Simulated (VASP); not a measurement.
# MgSe (F-43m) in VASP: further runs

MgSe is run at these levels: PBE; tasks: single point.

All numbers are computed with VASP 6.6.1; they aren't measurements. Logs are shortened: lines on timing, memory, paths and dates and some standing lists are left out, and cuts for length are marked.

### Step 1. The cell of the first run

It takes space group F-43m (No. 216, cubic). The conventional cell has a = 6.122 Å, b = 6.122 Å, c = 6.122 Å, α = 90.00°, β = 90.00°, γ = 90.00°. Mg (site symmetry -43m) has 4 Se at 2.65 Å within 3.5 Å. Se (site symmetry -43m) has 4 Mg at 2.65 Å within 3.5 Å.

### Step 2. Single point, PBE (Ca replaced by Mg, lengths x 0.929, strained)

INCAR reads:

```
SYSTEM = MgSe
  PREC = Accurate
  ENCUT = 600
  EDIFF = 1E-6
  ISMEAR = 0
  SIGMA = 0.1
  LREAL = .False.
  LASPH = .True.
  NELM = 120
  ALGO = Normal
  ISIF = 2
  LWAVE = .False.
  LCHARG = .False.
  GGA = PE
  NBANDS = 11
  GGA_COMPAT = .False.
```

KPOINTS reads:

```
regular mesh
0
Gamma
  6 6 6
  0 0 0
```

POSCAR reads:

```
MgSe
1.0
    0.0000000000      3.0608196791      3.0608196791
    3.0608196791      0.0000000000      3.0608196791
    3.0608196791      3.0608196791      0.0000000000
Mg Se
1 1
Direct
    0.0000000000      0.0000000000      0.0000000000
    0.7500000000      0.7500000000      0.7500000000
```

Potentials or basis: VASP PAW PBE potentials, release 64 (Mg, Se).

The run is started by

```bash
$ cat potpaw_PBE.64/Mg/POTCAR potpaw_PBE.64/Se/POTCAR > POTCAR
$ mpirun -np 1 vasp_std > vasp.out
```

OUTCAR:

```text
SYSTEM = MgSe
   PREC = Accurate
   ENCUT = 600
   EDIFF = 1E-6
   ISMEAR = 0
   LREAL = .False.
   LASPH = .True.
   NELM = 120
   ISIF = 2
   GGA = PE

 ion  position               nearest neighbor table
   1  0.000  0.000  0.000-   2 2.65   2 2.65   2 2.65   2 2.65
   2  0.750  0.750  0.750-   1 2.65   1 2.65   1 2.65   1 2.65

  LATTYP: Found a face centered cubic cell.
 ALAT       =     6.1216393582

  Lattice vectors:

 A1 = (   0.0000000000,   3.0608196791,   3.0608196791)
 A2 = (   3.0608196791,   0.0000000000,   3.0608196791)
 A3 = (   3.0608196791,   3.0608196791,   0.0000000000)

Analysis of symmetry for initial positions (statically):
=====================================================================
 Subroutine PRICEL returns:
 Original cell was already a primitive cell.

 Routine SETGRP: Setting up the symmetry group for a
 face centered cubic supercell.

 Subroutine GETGRP returns: Found 24 space group operations
 (whereof 24 operations were pure point group operations)
 out of a pool of 48 trial point group operations.

The static configuration has the point symmetry T_d .

Analysis of symmetry for dynamics (positions and initial velocities):
=====================================================================
 Subroutine PRICEL returns:
 Original cell was already a primitive cell.

 Routine SETGRP: Setting up the symmetry group for a
 face centered cubic supercell.

 Subroutine GETGRP returns: Found 24 space group operations
 (whereof 24 operations were pure point group operations)
 out of a pool of 48 trial point group operations.

The dynamic configuration has the point symmetry T_d .

 Subroutine INISYM returns: Found 24 space group operations
 (whereof 24 operations are pure point group operations),
 and found     1 'primitive' translations

----------------------------------------------------------------------------------------

                                     Primitive cell

  volume of cell :      57.3513

  direct lattice vectors                    reciprocal lattice vectors
     0.000000000  3.060819679  3.060819679    -0.163354935  0.163354935  0.163354935
     3.060819679  0.000000000  3.060819679     0.163354935 -0.163354935  0.163354935
     3.060819679  3.060819679  0.000000000     0.163354935  0.163354935 -0.163354935

  length of vectors
     4.328652702  4.328652702  4.328652702     0.282939047  0.282939047  0.282939047

  position of ions in fractional coordinates (direct lattice)
     0.000000000  0.000000000  0.000000000
     0.750000000  0.750000000  0.750000000

  ion indices of the primitive-cell ions
   primitive index   ion index
                 1           1
                 2           2

----------------------------------------------------------------------------------------

 KPOINTS: regular mesh

Automatic generation of k-mesh.
 Grid dimensions read from file:
 generate k-points for:    6    6    6

 Generating k-lattice:

  Cartesian coordinates                     Fractional coordinates (reciprocal lattice)
    -0.027225823  0.027225823  0.027225823     0.166666667  0.000000000  0.000000000
     0.027225823 -0.027225823  0.027225823     0.000000000  0.166666667  0.000000000
     0.027225823  0.027225823 -0.027225823     0.000000000  0.000000000  0.166666667

  Length of vectors
     0.047156508  0.047156508  0.047156508

  Shift w.r.t. Gamma in fractional coordinates (k-lattice)
     0.000000000  0.000000000  0.000000000

 Subroutine IBZKPT returns following result:
 ===========================================

 Found     16 irreducible k-points:

 Following reciprocal coordinates:
            Coordinates               Weight
  0.000000  0.000000  0.000000      1.000000
  0.166667  0.000000  0.000000      8.000000
  0.333333  0.000000  0.000000      8.000000
  0.500000  0.000000  0.000000      4.000000
  0.166667  0.166667  0.000000      6.000000
  0.333333  0.166667  0.000000     24.000000
[... 8 lines left out ...]
 -0.333333  0.333333  0.166667     24.000000
 -0.333333  0.500000  0.166667     12.000000
   k-points           NKPTS =     16   k-points in BZ     NKDIM =     16   number of bands    NBANDS=     11
   number of dos      NEDOS =    301   number of ions     NIONS =      2
   total plane-waves  NPLWV =  46656
   dimension x,y,z NGX =    36 NGY =   36 NGZ =   36
   dimension x,y,z NGXF=    72 NGYF=   72 NGZF=   72
   ions per type =               1   1
   NGX,Y,Z   is equivalent  to a cutoff of  13.83, 13.83, 13.83 a.u.
   NGXF,Y,Z  is equivalent  to a cutoff of  27.65, 27.65, 27.65 a.u.
 SYSTEM =  MgSe
   PREC   = accura    normal or accurate (medium, high low for compatibility)
   ISTART =      0    job   : 0-new  1-cont  2-samecut
   ICHARG =      2    charge: 1-file 2-atom 10-const
   ISPIN  =      1    spin polarized calculation?
   LNONCOLLINEAR =      F non collinear calculations
   LSORBIT =      F    spin-orbit coupling
   LASPH  =      T    aspherical Exc in radial PAW
   ENCUT  =  600.0 eV  44.10 Ry    6.64 a.u.   8.65  8.65  8.65*2*pi/ulx,y,z
   NELM   =    120;   NELMIN=  2; NELMDL= -5     # of ELM steps
   EDIFF  = 0.1E-05   stopping-criterion for ELM
   LREAL  =      F    real-space projection
   EDIFFG = 0.1E-04   stopping-criterion for IOM
   NSW    =      0    number of steps for IOM
   IBRION =     -1    ionic relax: 0-MD 1-quasi-New 2-CG
   NFREE  =      0    steps in history (QN), initial steepest desc. (CG)
   ISIF   =      2    stress and relaxation
   ISYM   =      2    0-nonsym 1-usesym 2-fastsym
   POTIM  = 0.5000    time-step for ionic-motion
   TEBEG  =    0.0;   TEEND  =   0.0 temperature during run
   PSTRESS=    0.0 pullay stress
   NELECT =       8.0000    total number of electrons
   NUPDOWN=      -1.0000    fix difference up-down
   EMIN   =  10.00;   EMAX   =-10.00  energy-range for DOS
   EFERMI =   0.00;   METHOD = LEGACY
   ISMEAR =     0;   SIGMA  =   0.10  broadening in eV -4-tet -1-fermi 0-gaus
   EFERMI_NEDOS =   21; number of points for ismear=-14 and -15
   IALGO  =     38    algorithm
   IMIX   =      4    mixing-type and parameters
     AMIX     =   0.40;   BMIX     =  1.00
     AMIX_MAG =   1.60;   BMIX_MAG =  1.00
  volume/ion in A,a.u.               =      28.68       193.51
  Fermi-wavevector in a.u.,A,eV,Ry     =   0.849031  1.604437  9.807818  0.720854
  Thomas-Fermi vector in A             =   1.964788
   LORBIT       =      0    0 simple, 1 ext, 2 COOP (PROOUT), +10 PAW based schemes
   GGA     = PE    functional components
   LHFCALC =     F    Hartree Fock is set to
   AEXX    =    0.0000 exact exchange contribution
   IVDW    =     0    specifies the selected vdW correction
   LEPSILON=     F    determine dielectric tensor
   LRPA    =     F    only Hartree local field effects (RPA)
 non-spin polarized calculation
 Gauss-broadening in eV      SIGMA  =   0.10
  energy-cutoff  :      600.00
  volume of cell :       57.35
 maximum number of plane-waves:      1936
 NGX is ok and might be reduce to    36
   NGX = 17   NGY = 17   NGZ = 17

 number of electron       8.0000000 magnetization

 Free energy of the ion-electron system (eV)
  ---------------------------------------------------
  ext. energy  EPLUGINS =         0.00000000
  ---------------------------------------------------
  free energy    TOTEN  =        -7.48954097 eV

  energy without entropy =       -7.48954097  energy(sigma->0) =       -7.48954097

 E-fermi :   0.6224     XC(G=0):  -7.8588

 val. band max:        0.1862910681   @ k =   0.0000   0.0000   0.0000
 cond. band min:       2.4626614105   @ k =   0.0000   0.0000   0.0000
 fundamental gap:      2.2763703424
 Fermi energy:         0.6223827794

 k-point     1 :       0.0000    0.0000    0.0000
  band No.  band energies     occupation
      1     -11.1604      2.00000
      2       0.1863      2.00000
      3       0.1863      2.00000
      4       0.1863      2.00000
      5       2.4627      0.00000
      6       7.0771      0.00000
      7       7.0771      0.00000
      8       7.0771      0.00000
      9      10.2556      0.00000
     10      10.2556      0.00000
     11      11.2629      0.00000

 k-point     2 :       0.1667    0.0000    0.0000
  band No.  band energies     occupation
      1     -11.0571      2.00000
      2      -0.9094      2.00000
      3       0.0945      2.00000
      4       0.0945      2.00000
      5       3.5116      0.00000
      6       6.8411      0.00000
      7       7.3141      0.00000
      8       7.3141      0.00000
      9       9.6086      0.00000
     10       9.6086      0.00000
     11      11.2320      0.00000

 k-point     3 :       0.3333    0.0000    0.0000
  band No.  band energies     occupation
      1     -10.8329      2.00000
      2      -2.2116      2.00000
      3      -0.0714      2.00000
      4      -0.0714      2.00000
      5       4.1463      0.00000
      6       7.2007      0.00000
      7       7.2007      0.00000
      8       7.4703      0.00000
      9      10.3480      0.00000
     10      10.3480      0.00000
     11      10.5579      0.00000

 k-point     4 :       0.5000    0.0000    0.0000
  band No.  band energies     occupation
      1     -10.7103      2.00000
      2      -2.7260      2.00000
      3      -0.1471      2.00000
      4      -0.1471      2.00000
      5       4.1234      0.00000
      6       6.9860      0.00000
      7       6.9860      0.00000
      8       8.0140      0.00000
      9      11.1804      0.00000
     10      12.5727      0.00000
     11      12.5727      0.00000
[... 127 lines left out ...]
 k-point    14 :       0.5000    0.3333    0.1667
  band No.  band energies     occupation
      1     -10.6813      2.00000
      2      -2.1734      2.00000
      3      -1.0571      2.00000
      4      -0.4863      2.00000
      5       5.2919      0.00000
      6       5.9759      0.00000
      7       6.8643      0.00000
      8       8.9750      0.00000
      9       9.7001      0.00000
     10      11.9266      0.00000
     11      13.3100      0.00000

 k-point    15 :      -0.3333    0.3333    0.1667
  band No.  band energies     occupation
      1     -10.5987      2.00000
      2      -2.2622      2.00000
      3      -1.3732      2.00000
      4      -0.6687      2.00000
      5       5.4492      0.00000
      6       6.0828      0.00000
      7       7.6015      0.00000
      8       8.5853      0.00000
      9       9.7749      0.00000
     10      11.8054      0.00000
     11      13.1851      0.00000

 k-point    16 :      -0.3333    0.5000    0.1667
  band No.  band energies     occupation
      1     -10.5608      2.00000
      2      -2.2571      2.00000
      3      -1.2637      2.00000
      4      -0.9929      2.00000
      5       4.7405      0.00000
      6       6.0276      0.00000
      7       8.2637      0.00000
      8       8.6217      0.00000
      9      10.9644      0.00000
     10      12.6029      0.00000
     11      13.1021      0.00000

------------------------ aborting loop because EDIFF is reached ----------------------------------------

  FORCE on cell =-STRESS in cart. coord.  units (eV):
  Direction    XX          YY          ZZ          XY          YZ          ZX
  --------------------------------------------------------------------------------------
  -------------------------------------------------------------------------------------
  Total       -0.9044275     -0.9044275     -0.9044275     -0.0000000      0.0000000     -0.0000000
  in kB      -25.2662699    -25.2662699    -25.2662699     -0.0000000      0.0000000     -0.0000000
  external PRESSURE =     -25.2662699 kB  Pullay stress =       0.0000000 kB

 VOLUME and BASIS-vectors are now :
 -----------------------------------------------------------------------------
  energy-cutoff  :      600.00
  volume of cell :       57.35
      direct lattice vectors                 reciprocal lattice vectors
     0.000000000  3.060819679  3.060819679    -0.163354935  0.163354935  0.163354935
     3.060819679  0.000000000  3.060819679     0.163354935 -0.163354935  0.163354935
     3.060819679  3.060819679  0.000000000     0.163354935  0.163354935 -0.163354935

 POSITION                                       TOTAL-FORCE (eV/Angst)
 -----------------------------------------------------------------------------------
      0.00000      0.00000      0.00000         0.000000      0.000000     -0.000000
      4.59123      4.59123      4.59123        -0.000000     -0.000000      0.000000
 -----------------------------------------------------------------------------------
    total drift:                               -0.000000     -0.000000     -0.000000

  FREE ENERGIE OF THE ION-ELECTRON SYSTEM (eV)
  ---------------------------------------------------
  free  energy   TOTEN  =        -7.4895409665 eV

  energy  without entropy=       -7.4895409665  energy(sigma->0) =       -7.48954097
```

It took 6.9 s on 1 thread of Intel Xeon 6975P-C (Granite Rapids), shared host; peak memory 0.2 GiB.

Results:

```yaml
Free_energy: -7.4895 eV
Pressure: -2.5 GPa
Band_gap_on_the_k_mesh: 2.28 eV, direct
```

Caveat: the cell differs from its parent crystal (Ca replaced by Mg, lengths x 0.929, strained).

### Step 3. Single point, PBE (Ca replaced by Mg, lengths x 0.929, strained)

INCAR reads:

```
SYSTEM = MgSe
  ALGO = Normal
  EDIFF = 1E-6
  ENCUT = 600
  GGA = PE
  GGA_COMPAT = .FALSE.
  ISIF = 2
  ISMEAR = 0
  LASPH = .TRUE.
  LCHARG = .FALSE.
  LREAL = .FALSE.
  LWAVE = .FALSE.
  NBANDS = 11
  NELM = 120
  PREC = Accurate
  SIGMA = 0.1
```

KPOINTS reads:

```
k-points
0
G
  6 6 6
  0 0 0
```

POSCAR reads:

```
MgSe
1.0
    0.0000000000      3.0872475507      3.0872475507
    3.0872475507      0.0000000000      3.0872475507
    3.0872475507      3.0872475507      0.0000000000
Mg Se
1 1
Direct
    0.0000000000      0.0000000000      0.0000000000
    0.7500000000      0.7500000000      0.7500000000
```

Potentials or basis: VASP PAW PBE potentials, release 64 (Mg, Se).

The run is started by

```bash
$ cat potpaw_PBE.64/Mg/POTCAR potpaw_PBE.64/Se/POTCAR > POTCAR
$ mpirun -np 1 vasp_std > vasp.out
```

OUTCAR:

```text
SYSTEM = MgSe
   EDIFF = 1E-6
   ENCUT = 600
   GGA = PE
   ISIF = 2
   ISMEAR = 0
   LASPH = .TRUE.
   LREAL = .FALSE.
   NELM = 120
   PREC = Accurate

 ion  position               nearest neighbor table
   1  0.000  0.000  0.000-   2 2.67   2 2.67   2 2.67   2 2.67
   2  0.750  0.750  0.750-   1 2.67   1 2.67   1 2.67   1 2.67

  LATTYP: Found a face centered cubic cell.
 ALAT       =     6.1744951014

  Lattice vectors:

 A1 = (   0.0000000000,   3.0872475507,   3.0872475507)
[... 398 lines left out ...]

------------------------ aborting loop because EDIFF is reached ----------------------------------------

  FORCE on cell =-STRESS in cart. coord.  units (eV):
  Direction    XX          YY          ZZ          XY          YZ          ZX
  --------------------------------------------------------------------------------------
  -------------------------------------------------------------------------------------
  Total       -1.2365866     -1.2365866     -1.2365866     -0.0000000      0.0000000     -0.0000000
  in kB      -33.6659420    -33.6659420    -33.6659420     -0.0000000      0.0000000     -0.0000000
  external PRESSURE =     -33.6659420 kB  Pullay stress =       0.0000000 kB

 VOLUME and BASIS-vectors are now :
 -----------------------------------------------------------------------------
  energy-cutoff  :      600.00
  volume of cell :       58.85
      direct lattice vectors                 reciprocal lattice vectors
     0.000000000  3.087247551  3.087247551    -0.161956562  0.161956562  0.161956562
     3.087247551  0.000000000  3.087247551     0.161956562 -0.161956562  0.161956562
     3.087247551  3.087247551  0.000000000     0.161956562  0.161956562 -0.161956562

 POSITION                                       TOTAL-FORCE (eV/Angst)
 -----------------------------------------------------------------------------------
      0.00000      0.00000      0.00000        -0.000000     -0.000000     -0.000000
      4.63087      4.63087      4.63087         0.000000      0.000000      0.000000
 -----------------------------------------------------------------------------------
    total drift:                               -0.000000     -0.000000     -0.000000

  FREE ENERGIE OF THE ION-ELECTRON SYSTEM (eV)
  ---------------------------------------------------
  free  energy   TOTEN  =        -7.4618351978 eV

  energy  without entropy=       -7.4618351978  energy(sigma->0) =       -7.46183520
```

It took 6.9 s on 1 thread of Intel Xeon 6975P-C (Granite Rapids), shared host; peak memory 0.2 GiB.

Results:

```yaml
Free_energy: -7.4618 eV
Pressure: -3.4 GPa
Band_gap_on_the_k_mesh: 2.17 eV, direct
```

Caveat: the cell differs from its parent crystal (Ca replaced by Mg, lengths x 0.929, strained).

(Continued in part 2 of 2.)
